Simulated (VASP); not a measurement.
Set up this calculation in VASP 6.6.1, as the native input.

| Quantity | Value |
| --- | --- |
| Task | single point |
| Functional | PBE |
| Potentials or basis | VASP PAW PBE potentials, release 64 (Se, Sn_d) |
| Cutoff | 400 eV |
| k mesh | 12 × 12 × 1 |
| Occupations | gaussian, width 0.04 eV |
| Spin | no spin polarisation |
| Dipole correction | yes |
| Further INCAR settings | ALGO = Normal; EDIFF = 1e-06; NBANDS = 20; NELMDL = -8 |

The structure of SnSe2 lies in POSCAR:

```
SnSe2
1.0
    3.8333944454      0.0000000000      0.0000000000
   -1.9166972227      3.3198169724      0.0000000000
    0.0000000000      0.0000000000     24.9400000000
Se Sn
2 1
Direct
    0.3333333333      0.6666666667      0.2919230275
    0.6666666667      0.3333333333      0.4207389092
    0.0000000000      0.0000000000      0.3563207230
```

One way to write it, as run:

INCAR

```
SYSTEM = SnSe2
PREC     = Accurate       ! precision mode
ENCUT    = 400            ! plane-wave cutoff, eV
EDIFF    = 1E-6           ! SCF threshold, eV
ISMEAR   = 0              ! smearing method
SIGMA    = 0.04           ! smearing width, eV
LREAL    = .FALSE.        ! projectors in reciprocal space
LASPH    = .TRUE.         ! aspherical terms in the spheres
NELM     = 120            ! most SCF steps
ALGO     = Normal         ! electronic algorithm
ISIF     = 2              ! what is computed and relaxed
LWAVE    = .FALSE.        ! write WAVECAR
LCHARG   = .FALSE.        ! write CHGCAR
LDIPOL   = .TRUE.       
IDIPOL   = 3            
DIPOL    = 0.5 0.5 0.356
GGA      = PE             ! functional
NBANDS   = 20             ! bands
GGA_COMPAT= .FALSE.      
NELMDL   = -8
```

KPOINTS

```
Automatic mesh
0
G
  12 12 1
  0 0 0
```

Potentials or basis: VASP PAW PBE potentials, release 64 (Se, Sn_d).

The run is started by

```console
$ cat potpaw_PBE.64/Se/POTCAR potpaw_PBE.64/Sn_d/POTCAR > POTCAR
$ mpirun -np 1 vasp_std > vasp.out
```

It gave:

| Property | Result |
| --- | --- |
| Largest force | 0.014 eV/Å |
| Band gap on the k mesh | 0.76 eV (least direct gap 1.10 eV) |

Caveat: semilocal functionals underestimate gaps, and a narrow one can read as zero; spin-orbit coupling is left out, which moves the levels of the heavy elements.

Wall time 2 min on 1 thread of Intel Xeon 8481C (shared host), peak memory 0.37 GiB.
